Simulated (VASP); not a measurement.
Input of a VASP 6.6.1 run:

INCAR

```
ALGO     = Normal         # electronic algorithm
DIPOL    = 0.5 0.5 0.500
EDIFF    = 1E-6           # SCF threshold, eV
ENCUT    = 400            # plane-wave cutoff, eV
GGA      = PE             # functional
GGA_COMPAT= F            
IDIPOL   = 3            
ISIF     = 2              # what is computed and relaxed
ISMEAR   = 0              # smearing method
IVDW     = 12             # dispersion correction
LASPH    = T              # aspherical terms in the spheres
LCHARG   = F              # write CHGCAR
LDIPOL   = T            
LMAXMIX  = 6              # l up to which the mixer works
LREAL    = F              # projectors in reciprocal space
LWAVE    = F              # write WAVECAR
NBANDS   = 19             # bands
NELM     = 200            # most SCF steps
NELMDL   = -8           
PREC     = Accurate       # precision mode
SIGMA    = 0.02           # smearing width, eV
```

Contents of KPOINTS:

```
k-points
0
Gamma
  6 6 1
```

File POSCAR:

```
LaSeCl
1.0
    4.2190402226      0.0000000000      0.0000000000
   -2.1095201113      3.6537960123      0.0000000000
    0.0000000000      0.0000000000     32.0000000000
La Se Cl
1 1 1
Direct
    0.0000000000      0.0000000000      0.5020051968
    0.3333333333      0.6666666667      0.5485887098
    0.6666666667      0.3333333333      0.4494060934
```

Potentials or basis: VASP PAW PBE potentials, release 64 (La, Se, Cl).

Run with:

```bash
$ cat potpaw_PBE.64/La/POTCAR potpaw_PBE.64/Se/POTCAR potpaw_PBE.64/Cl/POTCAR > POTCAR
$ mpirun -np 1 vasp_std > vasp.out
```

Problem. Estimate the dispersion energy per atom.

Solution. -0.189 eV.

Problem. Predict the band gap on the k mesh.

Solution. 3.06 eV.

Forces in eV/Å, atoms in the order of the input:
```
La   0.000  0.000 -0.009
Se   0.000  0.000  0.005
Cl   0.000  0.000  0.004
```

Caveat: the cell differs from its parent crystal (biaxial strain -0.040, then relaxed in part); spin-orbit coupling is left out, which moves the levels of the heavy elements.

The PBE+D3(BJ) single point behind this (3 atoms in its input) took 93 s (wall time) on one MPI rank of Intel Xeon 8481C. The host was shared with other jobs.
